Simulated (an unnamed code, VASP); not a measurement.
## SiGe: VASP beside the unnamed code

```
CELL_PARAMETERS angstrom
3.92056 0.00000 0.00000
-1.96028 3.39531 0.00000
0.00000 0.00000 18.67644
ATOMIC_POSITIONS crystal
Si 0.33333 0.66667 0.27244
Si 0.00000 0.00000 0.58772
Ge 0.66667 0.33333 0.24095
Ge 0.33333 0.66667 0.55622
```

Alike in both runs: task single point; functional PBE; dispersion D3(BJ); k mesh 9 × 9 × 1; occupations gaussian, width 0.1 eV; no spin polarisation.

|  | VASP | unnamed code |
| --- | --- | --- |
| version | VASP 6.6.1 | unnamed code |
| potentials or method | VASP PAW PBE potentials, release 64 (Si, Ge_d), cutoff 410 eV | scalar-relativistic, plane waves, PAW |
| valence electrons in the cell | 36 | 36 |

|  | VASP | unnamed code | unnamed code less VASP |
| --- | --- | --- | --- |
| gap on the k mesh at the Fermi level (eV) | 0.01 | 0.02 | +0.002 |
| least direct gap on the mesh (eV) | 0.01 | 0.02 | +0.002 |
| rms of the force components (eV/Å) | 0.019 | 0.021 | +0.0012 |

Run times:

|  | VASP | unnamed code |
| --- | --- | --- |
| wall time | not given | 5 s |
| run on | 1 core | 1 thread |
| processor | Intel Xeon Platinum 8488C (Sapphire Rapids) | Arm Neoverse V1 |
| launch command | `mpirun -np 1 vasp_std > vasp.out` | `dft run input.yaml --threads 1 --pin off --max-ram 3072MiB --backend cpu --events-out ev --progress --plain --runs-dir out` |

Each run was timed once on a shared host, so it is rough. A time includes anything else that the run computed. The unnamed code was a development build. These times show the scale of the cost.
